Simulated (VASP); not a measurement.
# Bi2Se3 (R-3m) in VASP: single point with PBE

Aim: the single point of Bi2Se3 with PBE.

Program: VASP 6.6.1. These are calculated values, not measurements. Logs are shortened: lines on timing, memory, paths and dates and some standing lists are left out, and cuts for length are marked.

**1. The cell of the first run**

Symmetry: R-3m, No. 166, trigonal system. Conventional cell: a = 3.904 Å, b = 3.904 Å, c = 27.244 Å, α = 90.00°, β = 90.00°, γ = 120.00°. Within 3.7 Å of Bi (site symmetry 3m) lie 6 Se at 2.78 to 2.94 Å. Se (site symmetry 3m) has 3 Bi at 2.78 Å and 3 Se at 3.03 Å within 3.7 Å. Within 4.0 Å of Se (site symmetry -3m) lie 6 Bi at 2.94 Å and 6 Se at 3.90 Å.

**2. Single point, PBE (23.97 Å³/atom)**

INCAR reads:

```
SYSTEM = Bi2Se3
ALGO = Normal ; EDIFF = 1E-6
ENCUT = 520 ; GGA = PE
ISIF = 2 ; ISMEAR = -1
LASPH = .TRUE. ; LCHARG = .TRUE.
LELF = .TRUE. ; LREAL = .FALSE.
LVHAR = .TRUE. ; LWAVE = .FALSE.
NBANDS = 32 ; NELM = 80
PREC = Accurate ; SIGMA = 0.05
```

KPOINTS reads:

```
k-points
0
G
  14 14 14
  0 0 0
```

POSCAR reads:

```
Bi2Se3
1.0
    1.9517726906      1.1268564883      9.0813018078
   -1.9517726906      1.1268564883      9.0813018078
    0.0000000000     -2.2537129767      9.0813018078
Bi Se
2 3
Direct
    0.5971229191      0.5971229191      0.5971229191
    0.4028770809      0.4028770809      0.4028770809
    0.7961805457      0.7961805457      0.7961805457
    0.2038194543      0.2038194543      0.2038194543
    0.0000000000      0.0000000000      0.0000000000
```

Potentials or basis: VASP PAW PBE potentials, release 64 (Bi_d, Se).

Launch:

```bash
cat potpaw_PBE.64/Bi_d/POTCAR potpaw_PBE.64/Se/POTCAR > POTCAR
mpirun -np 1 vasp_std > vasp.out
```

OUTCAR:

```text
SYSTEM = Bi2Se3
   EDIFF = 1E-6
   ENCUT = 520
   GGA = PE
   ISIF = 2
   ISMEAR = -1
   LASPH = .TRUE.
   LREAL = .FALSE.
   NELM = 80
   PREC = Accurate

 ion  position               nearest neighbor table
   1  0.597  0.597  0.597-   4 2.78   4 2.78   4 2.78   5 2.94   5 2.94   5 2.94
   2  0.403  0.403  0.403-   3 2.78   3 2.78   3 2.78   5 2.94   5 2.94   5 2.94
   3  0.796  0.796  0.796-   2 2.78   2 2.78   2 2.78
   4  0.204  0.204  0.204-   1 2.78   1 2.78   1 2.78
   5  0.000  0.000  0.000-   1 2.94   1 2.94   2 2.94   2 2.94   1 2.94   2 2.94

  LATTYP: Found a trigonal (rhomboedric) cell.
 ALAT       =     9.3567764057
 COS(alpha) =     0.9129766161

  Lattice vectors:

 A1 = (   1.9517726906,   1.1268564883,   9.0813018078)
 A2 = (  -1.9517726906,   1.1268564883,   9.0813018078)
 A3 = (   0.0000000000,  -2.2537129767,   9.0813018078)

Analysis of symmetry for initial positions (statically):
=====================================================================
 Subroutine PRICEL returns:
 Original cell was already a primitive cell.

 Routine SETGRP: Setting up the symmetry group for a
 trigonal (rhombohedral) supercell.

 Subroutine GETGRP returns: Found 12 space group operations
 (whereof 12 operations were pure point group operations)
 out of a pool of 12 trial point group operations.

The static configuration has the point symmetry D_3d.

Analysis of symmetry for dynamics (positions and initial velocities):
=====================================================================
 Subroutine PRICEL returns:
 Original cell was already a primitive cell.

 Routine SETGRP: Setting up the symmetry group for a
 trigonal (rhombohedral) supercell.

 Subroutine GETGRP returns: Found 12 space group operations
 (whereof 12 operations were pure point group operations)
 out of a pool of 12 trial point group operations.

The dynamic configuration has the point symmetry D_3d.

 Subroutine INISYM returns: Found 12 space group operations
 (whereof 12 operations are pure point group operations),
 and found     1 'primitive' translations

----------------------------------------------------------------------------------------

                                     Primitive cell

  volume of cell :     119.8387

  direct lattice vectors                    reciprocal lattice vectors
     1.951772691  1.126856488  9.081301808     0.256177373  0.147904075  0.036705457
    -1.951772691  1.126856488  9.081301808    -0.256177373  0.147904075  0.036705457
     0.000000000 -2.253712977  9.081301808     0.000000000 -0.295808150  0.036705457

  length of vectors
     9.356776406  9.356776406  9.356776406     0.298076756  0.298076756  0.298076756

  position of ions in fractional coordinates (direct lattice)
     0.597122919  0.597122919  0.597122919
     0.402877081  0.402877081  0.402877081
     0.796180546  0.796180546  0.796180546
     0.203819454  0.203819454  0.203819454
     0.000000000  0.000000000  0.000000000

  ion indices of the primitive-cell ions
   primitive index   ion index
                 1           1
                 2           2
                 3           3
                 4           4
                 5           5

----------------------------------------------------------------------------------------

 KPOINTS: k-points

Automatic generation of k-mesh.
 Grid dimensions read from file:
 generate k-points for:   14   14   14

 Generating k-lattice:

  Cartesian coordinates                     Fractional coordinates (reciprocal lattice)
     0.018298384  0.010564577  0.002621818     0.071428571  0.000000000  0.000000000
    -0.018298384  0.010564577  0.002621818     0.000000000  0.071428571  0.000000000
     0.000000000 -0.021129154  0.002621818    -0.000000000 -0.000000000  0.071428571

  Length of vectors
     0.021291197  0.021291197  0.021291197

  Shift w.r.t. Gamma in fractional coordinates (k-lattice)
     0.000000000  0.000000000  0.000000000

 Subroutine IBZKPT returns following result:
 ===========================================

 Found    288 irreducible k-points:

 Following reciprocal coordinates:
            Coordinates               Weight
  0.000000  0.000000  0.000000      1.000000
  0.071429 -0.000000 -0.000000      6.000000
  0.142857  0.000000 -0.000000      6.000000
  0.214286 -0.000000 -0.000000      6.000000
  0.285714  0.000000 -0.000000      6.000000
  0.357143 -0.000000 -0.000000      6.000000
[... 16 lines left out ...]
  0.214286  0.142857 -0.000000     12.000000
  0.285714  0.142857 -0.000000     12.000000
 [... further k-points ...]
   k-points           NKPTS =    288   k-points in BZ     NKDIM =    288   number of bands    NBANDS=     32
   number of dos      NEDOS =    301   number of ions     NIONS =      5
   total plane-waves  NPLWV = 343000
   dimension x,y,z NGX =    70 NGY =   70 NGZ =   70
   dimension x,y,z NGXF=   140 NGYF=  140 NGZF=  140
   ions per type =               2   3
   NGX,Y,Z   is equivalent  to a cutoff of  12.44, 12.44, 12.44 a.u.
   NGXF,Y,Z  is equivalent  to a cutoff of  24.87, 24.87, 24.87 a.u.
 SYSTEM =  Bi2Se3
   PREC   = accura    normal or accurate (medium, high low for compatibility)
   ISTART =      0    job   : 0-new  1-cont  2-samecut
   ICHARG =      2    charge: 1-file 2-atom 10-const
   ISPIN  =      1    spin polarized calculation?
   LNONCOLLINEAR =      F non collinear calculations
   LSORBIT =      F    spin-orbit coupling
   LASPH  =      T    aspherical Exc in radial PAW
   ENCUT  =  520.0 eV  38.22 Ry    6.18 a.u.  17.40 17.40 17.40*2*pi/ulx,y,z
   NELM   =     80;   NELMIN=  2; NELMDL= -5     # of ELM steps
   EDIFF  = 0.1E-05   stopping-criterion for ELM
   LREAL  =      F    real-space projection
   EDIFFG = 0.1E-04   stopping-criterion for IOM
   NSW    =      0    number of steps for IOM
   IBRION =     -1    ionic relax: 0-MD 1-quasi-New 2-CG
   NFREE  =      0    steps in history (QN), initial steepest desc. (CG)
   ISIF   =      2    stress and relaxation
   ISYM   =      2    0-nonsym 1-usesym 2-fastsym
   POTIM  = 0.5000    time-step for ionic-motion
   TEBEG  =    0.0;   TEEND  =   0.0 temperature during run
   PSTRESS=    0.0 pullay stress
   NELECT =      48.0000    total number of electrons
   NUPDOWN=      -1.0000    fix difference up-down
   EMIN   =  10.00;   EMAX   =-10.00  energy-range for DOS
   EFERMI =   0.00;   METHOD = LEGACY
   ISMEAR =    -1;   SIGMA  =   0.05  broadening in eV -4-tet -1-fermi 0-gaus
   EFERMI_NEDOS =   21; number of points for ismear=-14 and -15
   IALGO  =     38    algorithm
   IMIX   =      4    mixing-type and parameters
     AMIX     =   0.40;   BMIX     =  1.00
     AMIX_MAG =   1.60;   BMIX_MAG =  1.00
  volume/ion in A,a.u.               =      23.97       161.74
  Fermi-wavevector in a.u.,A,eV,Ry     =   1.206765  2.280456 19.813929  1.456283
  Thomas-Fermi vector in A             =   2.342423
   LORBIT       =      0    0 simple, 1 ext, 2 COOP (PROOUT), +10 PAW based schemes
   GGA     = PE    functional components
   LHFCALC =     F    Hartree Fock is set to
   AEXX    =    0.0000 exact exchange contribution
   IVDW    =     0    specifies the selected vdW correction
   LEPSILON=     F    determine dielectric tensor
   LRPA    =     F    only Hartree local field effects (RPA)
 non-spin polarized calculation
  energy-cutoff  :      520.00
  volume of cell :      119.84
 maximum number of plane-waves:      3262
 NGX is ok and might be reduce to    70

 number of electron      47.9999998 magnetization

 Free energy of the ion-electron system (eV)
  ---------------------------------------------------
  ext. energy  EPLUGINS =         0.00000000
  ---------------------------------------------------
  free energy    TOTEN  =       -19.16124397 eV

  energy without entropy =      -19.16097781  energy(sigma->0) =      -19.16111089

 E-fermi :   7.5205     XC(G=0): -10.3507

 val. band max:        7.4171595680   @ k =   0.0714   0.0714   0.0714
 cond. band min:       7.5876761116   @ k =   0.0000   0.0000   0.0000
 fundamental gap:      0.1705165436
 Fermi energy:         7.5205181981

 k-point     1 :       0.0000    0.0000    0.0000
  band No.  band energies     occupation
      1     -16.1801      2.00000
      2     -16.1801      2.00000
      3     -16.1770      2.00000
      4     -16.1770      2.00000
      5     -16.1560      2.00000
      6     -16.1508      2.00000
[... 24 lines left out ...]
     31      12.3907      0.00000
     32      13.5327      0.00000

 k-point     2 :       0.0714   -0.0000   -0.0000
  band No.  band energies     occupation
      1     -16.1814      2.00000
      2     -16.1780      2.00000
      3     -16.1777      2.00000
      4     -16.1746      2.00000
      5     -16.1545      2.00000
      6     -16.1494      2.00000
[... 24 lines left out ...]
     31      12.4015      0.00000
     32      13.0268      0.00000

 k-point     3 :       0.1429    0.0000   -0.0000
  band No.  band energies     occupation
      1     -16.1855      2.00000
      2     -16.1813      2.00000
      3     -16.1711      2.00000
      4     -16.1680      2.00000
      5     -16.1506      2.00000
      6     -16.1459      2.00000
[... 24 lines left out ...]
     31      11.8731      0.00000
     32      12.8594      0.00000

 k-point     4 :       0.2143   -0.0000   -0.0000
  band No.  band energies     occupation
      1     -16.1925      2.00000
      2     -16.1869      2.00000
      3     -16.1625      2.00000
      4     -16.1593      2.00000
      5     -16.1515      2.00000
      6     -16.1448      2.00000
[... 654 lines left out ...]
     31      12.1171      0.00000
     32      12.6960      0.00000

 k-point    23 :       0.2143    0.1429   -0.0000
  band No.  band energies     occupation
      1     -16.1884      2.00000
      2     -16.1836      2.00000
      3     -16.1669      2.00000
      4     -16.1645      2.00000
      5     -16.1487      2.00000
      6     -16.1450      2.00000
[... 24 lines left out ...]
     31      11.8854      0.00000
     32      12.4476      0.00000

 k-point    24 :       0.2857    0.1429   -0.0000
  band No.  band energies     occupation
      1     -16.1921      2.00000
      2     -16.1865      2.00000
      3     -16.1624      2.00000
      4     -16.1619      2.00000
      5     -16.1492      2.00000
      6     -16.1490      2.00000
[... 24 lines left out ...]
     31      11.9118      0.00000
     32      12.1044      0.00000

 [... further k-points ...]
[... 5 lines left out ...]
  --------------------------------------------------------------------------------------
  -------------------------------------------------------------------------------------
  Total       10.9242940     10.9242940      9.9304718      0.0000000     -0.0000000      0.0000000
  in kB      146.0517471    146.0517471    132.7648962      0.0000000     -0.0000000      0.0000000
  external PRESSURE =     141.6227968 kB  Pullay stress =       0.0000000 kB

 VOLUME and BASIS-vectors are now :
 -----------------------------------------------------------------------------
  energy-cutoff  :      520.00
  volume of cell :      119.84
      direct lattice vectors                 reciprocal lattice vectors
     1.951772691  1.126856488  9.081301808     0.256177373  0.147904075  0.036705457
    -1.951772691  1.126856488  9.081301808    -0.256177373  0.147904075  0.036705457
     0.000000000 -2.253712977  9.081301808     0.000000000 -0.295808150  0.036705457

 POSITION                                       TOTAL-FORCE (eV/Angst)
 -----------------------------------------------------------------------------------
      0.00000     -0.00000     16.26796         0.000000     -0.000000      0.018513
      0.00000     -0.00000     10.97595         0.000000      0.000000     -0.018513
      0.00000     -0.00000     21.69107         0.000000     -0.000000      0.013083
      0.00000     -0.00000      5.55284         0.000000      0.000000     -0.013083
      0.00000      0.00000      0.00000        -0.000000     -0.000000      0.000000
 -----------------------------------------------------------------------------------
    total drift:                               -0.000000     -0.000000      0.000000

  FREE ENERGIE OF THE ION-ELECTRON SYSTEM (eV)
  ---------------------------------------------------
  free  energy   TOTEN  =       -19.1612439743 eV

  energy  without entropy=      -19.1609778129  energy(sigma->0) =      -19.16111089
```

Run time: 46 min. Hardware: 1 thread of AMD EPYC 9R45 (Zen 5), shared host; peak memory 1.3 GiB.

What came out:

| Property | Result |
| --- | --- |
| Free energy | -19.1612 eV |
| Pressure | 14.2 GPa |
| Largest force | 0.019 eV/Å |
| Band gap on the k mesh | 0.04 eV |

Forces in eV/Å, atoms in the order of the input:
```
Bi   0.000  0.000  0.019
Bi   0.000  0.000 -0.019
Se   0.000  0.000  0.013
Se   0.000  0.000 -0.013
Se   0.000  0.000  0.000
```

Stress tensor (GPa, compression positive):
```
14.61  0.00  0.00
 0.00 14.61  0.00
 0.00  0.00 13.28
```

Caveat: the cell stands under pressure; the smearing spreads over this small gap; spin-orbit coupling is left out, which moves the levels of the heavy elements. A k mesh can miss the band edges.

The gap in the log of VASP goes by the Fermi energy; the results here count the filled bands.